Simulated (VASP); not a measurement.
**Ge: relaxation of cell and atoms with r2SCAN**

Ge:

```
Ge
1.0
     0.00000    2.82891    2.82891
     2.82891    0.00000    2.82891
     2.82891    2.82891    0.00000
Ge
2
Direct
  0.50000 0.50000 0.50000
  0.75000 0.75000 0.75000
```

```
Program                : VASP 6.6.1
Task                   : relaxation of cell and atoms
Functional             : r2SCAN
Potentials or basis    : VASP PAW PBE potentials, release 64 (Ge_d)
Cutoff                 : 600 eV
k mesh                 : 14 × 14 × 14
Occupations            : gaussian, width 0.01 eV
Spin                   : no spin polarisation
Dipole correction      : no
Further INCAR settings : ALGO = Normal; EDIFF = 1e-06; IBRION = 2; EDIFFG = -0.002; NSW = 100; ISIF = 3
```

```
Relaxed volume                        : 22.88 Å³/atom
Relaxed cell                          : a = 4.015 Å, b = 4.015 Å, c = 4.015 Å, α = 60.00°, β = 60.00°, γ = 60.00°
Space group after relaxing (to 0.1 Å) : Fd-3m (No. 227)
Energy gained by relaxing             : 0.6 meV/atom
Ionic steps                           : 4
Pressure after relaxing               : 0.0 GPa
Band gap on the k mesh                : 0.30 eV
```

Step by step:
```
step  energy change (eV)  largest force (eV/Å)  pressure (GPa)  volume (Å³)
   1              0.0000                0.0000            0.80        45.28
   2             -0.0008                0.0000           -0.32        46.03
   3             -0.0011                0.0000            0.03        45.75
   4             -0.0011                0.0000            0.00        45.77
```

Final structure:
```cif
data_structure
_symmetry_space_group_name_H-M 'P 1'
_symmetry_Int_Tables_number 1
_cell_length_a 4.0150
_cell_length_b 4.0150
_cell_length_c 4.0150
_cell_angle_alpha 60.000
_cell_angle_beta 60.000
_cell_angle_gamma 60.000
_cell_volume 45.77
loop_
_atom_site_label
_atom_site_type_symbol
_atom_site_fract_x
_atom_site_fract_y
_atom_site_fract_z
_atom_site_occupancy
Ge1 Ge 0.50000 0.50000 0.50000 1
Ge2 Ge 0.75000 0.75000 0.75000 1
```

Levels at points of the mesh, in eV from the valence-band top:
```tsv
k point	band 11	band 12	band 13	band 14	band 15	band 16	band 17	band 18
(0.00, 0.00, 0.00)	-13.22	0.00	0.00	0.00	0.30	2.71	2.71	2.71
(0.50, 0.00, 0.00)	-11.05	-7.82	-1.47	-1.47	0.41	3.99	3.99	7.65
(0.50, 0.50, 0.00)	-9.18	-9.18	-3.19	-3.19	0.99	0.99	10.01	10.01
```

It took 12 min on 1 thread of Intel(R) Xeon(R) Platinum 8259CL CPU @ 2.50GHz (Skylake/Cascade Lake), with other jobs on the host, peak memory 0.25 GiB.

Caveat: the PAW data sets were made with another functional, which shifts forces and pressure a little. A k mesh can miss the band edges.
